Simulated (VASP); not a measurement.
A run of VASP 6.6.1 is set up as follows.

Contents of INCAR:

```
PREC     = Accurate       # precision mode
ENCUT    = 520            # plane-wave cutoff, eV
EDIFF    = 1E-6           # SCF threshold, eV
ISMEAR   = 0              # smearing method
SIGMA    = 0.15           # smearing width, eV
LREAL    = False          # projectors in reciprocal space
LASPH    = True           # aspherical terms in the spheres
NELM     = 80             # most SCF steps
ALGO     = Fast           # electronic algorithm
ISIF     = 2              # what is computed and relaxed
LWAVE    = False          # write WAVECAR
LCHARG   = False          # write CHGCAR
GGA      = CA             # functional
NBANDS   = 11             # bands
```

The input KPOINTS:

```
regular mesh
0
Gamma
  16 16 16
```

POSCAR

```
Ca
1.0
   -2.1280000000      2.1280000000      2.1280000000
    2.1280000000     -2.1280000000      2.1280000000
    2.1280000000      2.1280000000     -2.1280000000
Ca
1
Direct
    0.0000000000      0.0000000000      0.0000000000
```

Potentials or basis: VASP PAW LDA potentials, release 64 (Ca_sv).

Command:

```console
$ cat potpaw_LDA.64/Ca_sv/POTCAR > POTCAR
$ mpirun -np 1 vasp_std > vasp.out
```

(1) Estimate the band gap on the k mesh.

(2) What does it give for the pressure?

Answers

(1) zero (bands 5 and 6 overlap by 0.44 eV).

(2) -0.4 GPa.

Caveat: the cell differs from its parent crystal (strain -0.050 along x and y, -0.050 along z).

Time and hardware: the LDA single point behind this took 28 s (wall time) on one MPI rank of AMD EPYC 9R45 (Zen 5). The host was shared with other jobs.
